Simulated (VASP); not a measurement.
# WS2: single point with LDA

WS2:

```
CELL_PARAMETERS angstrom
3.12678 0.00000 0.00000
-1.56339 2.70788 0.00000
0.00000 0.00000 12.16270
ATOMIC_POSITIONS crystal
W 0.33333 0.66667 0.25000
W 0.66667 0.33333 0.75000
S 0.33333 0.66667 0.62158
S 0.66667 0.33333 0.12158
S 0.33333 0.66667 0.87842
S 0.66667 0.33333 0.37842
```

```
Program             : VASP 6.6.1
Task                : single point
Functional          : LDA
Potentials or basis : VASP PAW LDA potentials, release 64 (W_sv, S)
Cutoff              : 520 eV
k mesh              : 12 × 12 × 2
Occupations         : gaussian, width 0.02 eV
Spin                : no spin polarisation
```

```json
{
  "Pressure": "0.4 GPa",
  "Largest force": "0.049 eV/Å",
  "Band gap on the k mesh": "0.85 eV (least direct gap 1.89 eV)"
}
```

Forces on the atoms (eV/Å):
```
W    0.000  0.000  0.000
W    0.000  0.000  0.000
S    0.000  0.000 -0.049
S    0.000  0.000 -0.049
S    0.000  0.000  0.049
S    0.000  0.000  0.049
```

Levels at points of the mesh, in eV from the valence-band top:
```csv
k point,band 22,band 23,band 24,band 25,band 26,band 27,band 28,band 29,band 30,band 31
"(0.00, 0.00, 0.00)",-2.24,-2.24,-1.45,-1.40,0.00,2.32,2.32,2.33,2.33,2.40
"(0.50, 0.00, 0.00)",-2.81,-1.97,-1.78,-1.73,-1.59,2.33,2.38,2.56,2.94,3.06
"(0.00, 0.00, 0.50)",-2.27,-2.27,-2.27,-0.33,-0.33,2.31,2.31,2.31,2.31,2.52
"(0.50, 0.00, 0.50)",-2.96,-1.85,-1.85,-1.67,-1.67,2.35,2.35,2.78,2.78,3.39
```

It took 53 s on 1 thread of Intel(R) Xeon(R) 6975P-C (Granite Rapids), with other jobs on the host, peak memory 0.24 GiB.

Caveat: spin-orbit coupling is left out, which moves the levels of the heavy elements. A k mesh can miss the band edges.
